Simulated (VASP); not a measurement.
# Al2As5 (P6/mmm) in VASP: single point with PBE

Aim: the single point of Al2As5 with PBE.

Everything below comes from runs of VASP 6.6.1. Logs are shortened: lines on timing, memory, paths and dates and some standing lists are left out, and cuts for length are marked.

### Step 1. The cell of the first run

It takes space group P6/mmm (No. 191, hexagonal). Conventional cell: a = 4.682 Å, b = 4.682 Å, c = 8.356 Å, α = 90.00°, β = 90.00°, γ = 120.00°. Al (site symmetry -6m2) has 2 As at 2.67 Å and 3 Al at 2.70 Å within 3.5 Å. As (site symmetry 3m) has 1 Al at 2.67 Å and 7 As at 2.70 to 3.10 Å within 3.5 Å. Within 4.1 Å of As (site symmetry 6/mmm) lie 12 As at 3.10 Å.

The cell was generated, and may not be a known phase.

### Step 2. Single point, PBE

INCAR

```
  PREC = Accurate
  ENCUT = 500
  EDIFF = 1E-6
  ISMEAR = 0
  SIGMA = 0.2
  LREAL = False
  LASPH = True
  NELM = 120
  ALGO = Normal
  ISIF = 2
  LWAVE = False
  LCHARG = True
  GGA = PE
  LELF = True
  LVHAR = True
  NBANDS = 24
  GGA_COMPAT = False
```

KPOINTS

```
regular mesh
0
Gamma
  4 4 3
```

POSCAR

```
Al2As5
1.0
    4.6820622251      0.0000000000      0.0000000000
   -2.3410311125      4.0547848290      0.0000000000
    0.0000000000      0.0000000000      8.3559510270
Al As
2 5
Direct
    0.3333333333      0.6666666667      0.0000000000
    0.6666666667      0.3333333333      0.0000000000
    0.3333333333      0.6666666667      0.6805647996
    0.3333333333      0.6666666667      0.3194352004
    0.6666666667      0.3333333333      0.3194352004
    0.6666666667      0.3333333333      0.6805647996
    0.0000000000      0.0000000000      0.5000000000
```

Potentials or basis: VASP PAW PBE potentials, release 64 (Al, As).

Launch:

```bash
$ cat potpaw_PBE.64/Al/POTCAR potpaw_PBE.64/As/POTCAR > POTCAR
$ mpirun -np 1 vasp_std > vasp.out
```

OUTCAR:

```text
PREC = Accurate
   ENCUT = 500
   EDIFF = 1E-6
   ISMEAR = 0
   LREAL = False
   LASPH = True
   NELM = 120
   ISIF = 2
   GGA = PE

 ion  position               nearest neighbor table
   1  0.333  0.667  0.000-   3 2.67   4 2.67   2 2.70   2 2.70   2 2.70
   2  0.667  0.333  0.000-   5 2.67   6 2.67   1 2.70   1 2.70   1 2.70
   3  0.333  0.667  0.681-   1 2.67   6 2.70   6 2.70   6 2.70
   4  0.333  0.667  0.319-   1 2.67   5 2.70   5 2.70   5 2.70
   5  0.667  0.333  0.319-   2 2.67   4 2.70   4 2.70   4 2.70
   6  0.667  0.333  0.681-   2 2.67   3 2.70   3 2.70   3 2.70
   7  0.000  0.000  0.500-

  LATTYP: Found a hexagonal cell.
 ALAT       =     4.6820622251
 C/A-ratio  =     1.7846732113

  Lattice vectors:

 A1 = (   4.6820622251,   0.0000000000,   0.0000000000)
 A2 = (  -2.3410311125,   4.0547848290,   0.0000000000)
 A3 = (   0.0000000000,   0.0000000000,   8.3559510270)

Analysis of symmetry for initial positions (statically):
=====================================================================
 Subroutine PRICEL returns:
 Original cell was already a primitive cell.

 Routine SETGRP: Setting up the symmetry group for a
 hexagonal supercell.

 Subroutine GETGRP returns: Found 24 space group operations
 (whereof 24 operations were pure point group operations)
 out of a pool of 24 trial point group operations.

The static configuration has the point symmetry D_6h.

Analysis of symmetry for dynamics (positions and initial velocities):
=====================================================================
 Subroutine PRICEL returns:
 Original cell was already a primitive cell.

 Routine SETGRP: Setting up the symmetry group for a
 hexagonal supercell.

 Subroutine GETGRP returns: Found 24 space group operations
 (whereof 24 operations were pure point group operations)
 out of a pool of 24 trial point group operations.

The dynamic configuration has the point symmetry D_6h.

 Subroutine INISYM returns: Found 24 space group operations
 (whereof 24 operations are pure point group operations),
 and found     1 'primitive' translations

----------------------------------------------------------------------------------------

                                     Primitive cell

  volume of cell :     158.6357

  direct lattice vectors                    reciprocal lattice vectors
     4.682062225  0.000000000  0.000000000     0.213581100  0.123311106  0.000000000
[... 82 lines left out ...]
   NSW    =      0    number of steps for IOM
   IBRION =     -1    ionic relax: 0-MD 1-quasi-New 2-CG
   NFREE  =      0    steps in history (QN), initial steepest desc. (CG)
   ISIF   =      2    stress and relaxation
   ISYM   =      2    0-nonsym 1-usesym 2-fastsym
   POTIM  = 0.5000    time-step for ionic-motion
   TEBEG  =    0.0;   TEEND  =   0.0 temperature during run
   PSTRESS=    0.0 pullay stress
   NELECT =      31.0000    total number of electrons
   NUPDOWN=      -1.0000    fix difference up-down
   EMIN   =  10.00;   EMAX   =-10.00  energy-range for DOS
   EFERMI =   0.00;   METHOD = LEGACY
   ISMEAR =     0;   SIGMA  =   0.20  broadening in eV -4-tet -1-fermi 0-gaus
   EFERMI_NEDOS =   21; number of points for ismear=-14 and -15
   IALGO  =     38    algorithm
   IMIX   =      4    mixing-type and parameters
     AMIX     =   0.40;   BMIX     =  1.00
     AMIX_MAG =   1.60;   BMIX_MAG =  1.00
  volume/ion in A,a.u.               =      22.66       152.93
  Fermi-wavevector in a.u.,A,eV,Ry     =   0.950011  1.795260 12.279531  0.902520
  Thomas-Fermi vector in A             =   2.078347
   LORBIT       =      0    0 simple, 1 ext, 2 COOP (PROOUT), +10 PAW based schemes
   GGA     = PE    functional components
   LHFCALC =     F    Hartree Fock is set to
   AEXX    =    0.0000 exact exchange contribution
   IVDW    =     0    specifies the selected vdW correction
   LEPSILON=     F    determine dielectric tensor
   LRPA    =     F    only Hartree local field effects (RPA)
 non-spin polarized calculation
 Gauss-broadening in eV      SIGMA  =   0.20
  energy-cutoff  :      500.00
  volume of cell :      158.64
 maximum number of plane-waves:      4057
 NGX is ok and might be reduce to    36

 number of electron      31.0000002 magnetization

 Free energy of the ion-electron system (eV)
  ---------------------------------------------------
  ext. energy  EPLUGINS =         0.00000000
  ---------------------------------------------------
  free energy    TOTEN  =       -28.01570856 eV

  energy without entropy =      -27.91945591  energy(sigma->0) =      -27.96758224

 E-fermi :   4.7099     XC(G=0):  -9.4749

 val. band max:        4.6689937575   @ k =   0.2500   0.0000   0.3333
 cond. band min:       4.7487387025   @ k =   0.2500   0.0000   0.0000
 fundamental gap:      0.0797449450
 Fermi energy:         4.7098938493

 k-point     1 :       0.0000    0.0000    0.0000
  band No.  band energies     occupation
      1      -9.4874      2.00000
      2      -7.8926      2.00000
      3      -4.9285      2.00000
      4      -3.6297      2.00000
      5      -2.6540      2.00000
      6      -2.1281      2.00000
[... 205 lines left out ...]
     23       8.8113      0.00000
     24       9.2356      0.00000

------------------------ aborting loop because EDIFF is reached ----------------------------------------

  FORCE on cell =-STRESS in cart. coord.  units (eV):
  Direction    XX          YY          ZZ          XY          YZ          ZX
  --------------------------------------------------------------------------------------
  -------------------------------------------------------------------------------------
  Total       -0.0246205     -0.0246205     -0.6731732     -0.0000000     -0.0000000      0.0000000
  in kB       -0.2486606     -0.2486606     -6.7988666     -0.0000000     -0.0000000      0.0000000
  external PRESSURE =      -2.4320626 kB  Pullay stress =       0.0000000 kB

 VOLUME and BASIS-vectors are now :
 -----------------------------------------------------------------------------
  energy-cutoff  :      500.00
  volume of cell :      158.64
      direct lattice vectors                 reciprocal lattice vectors
     4.682062225  0.000000000  0.000000000     0.213581100  0.123311106  0.000000000
    -2.341031113  4.054784829  0.000000000     0.000000000  0.246622211  0.000000000
     0.000000000  0.000000000  8.355951027     0.000000000  0.000000000  0.119675187

 POSITION                                       TOTAL-FORCE (eV/Angst)
 -----------------------------------------------------------------------------------
     -0.00000      2.70319      0.00000        -0.000000      0.000000      0.000000
      2.34103      1.35159      0.00000         0.000000     -0.000000     -0.000000
     -0.00000      2.70319      5.68677         0.000000     -0.000000      0.072310
     -0.00000      2.70319      2.66918         0.000000      0.000000     -0.072310
      2.34103      1.35159      2.66918        -0.000000     -0.000000     -0.072310
      2.34103      1.35159      5.68677        -0.000000     -0.000000      0.072310
      0.00000      0.00000      4.17798        -0.000000     -0.000000      0.000000
 -----------------------------------------------------------------------------------
    total drift:                                0.000000      0.000000     -0.000000

  FREE ENERGIE OF THE ION-ELECTRON SYSTEM (eV)
  ---------------------------------------------------
  free  energy   TOTEN  =       -28.0157085625 eV

  energy  without entropy=      -27.9194559107  energy(sigma->0) =      -27.96758224
```

stdout:

```text
POSCAR found type information on POSCAR AlAs
 POSCAR found :  2 types and       7 ions
 scaLAPACK will be used
 LDA part: xc-table for (Slater+PW92), standard interpolation
 POSCAR, INCAR and KPOINTS ok, starting setup
 FFT: planning ... GRIDC
 FFT: planning ... GRID_SOFT
 FFT: planning ... GRID
 WAVECAR not read
 entering main loop
```

It took 94 s on 1 thread of Intel Xeon (Emerald Rapids), shared host; peak memory 0.26 GiB.

What came out:

| Quantity | Value |
| --- | --- |
| Free energy | -28.0157 eV |
| Pressure | -0.2 GPa |
| Largest force | 0.072 eV/Å |
| Band gap on the k mesh | zero (an odd number of electrons rules out a gap without spin polarisation) |

Forces on the atoms (eV/Å):
```
Al   0.000  0.000  0.000
Al   0.000  0.000  0.000
As   0.000  0.000  0.072
As   0.000  0.000 -0.072
As   0.000  0.000 -0.072
As   0.000  0.000  0.072
As   0.000  0.000  0.000
```

Stress tensor (GPa, compression positive):
```
-0.02  0.00  0.00
 0.00 -0.02  0.00
 0.00  0.00 -0.68
```

Levels at points of the mesh, in eV from the Fermi level:
| k point | band 11 | band 12 | band 13 | band 14 | band 15 | band 16 | band 17 | band 18 | band 19 | band 20 |
| --- | --- | --- | --- | --- | --- | --- | --- | --- | --- | --- |
| (0.00, 0.00, 0.00) | -3.01 | -2.85 | -2.85 | -2.32 | -1.73 | 0.04 | 0.39 | 0.39 | 0.76 | 0.76 |
| (0.50, 0.00, 0.00) | -2.25 | -1.92 | -1.43 | -1.07 | -0.80 | -0.63 | 1.20 | 1.28 | 1.98 | 2.49 |

Caveat: the k points lie up to 0.39 Å⁻¹ apart, too coarse for converged energies and pressures of a metal; an odd number of electrons without spin polarisation forces a metal; a magnetic or distorted state may lie lower.

The gap in the log of VASP goes by the Fermi energy; the results here count the filled bands.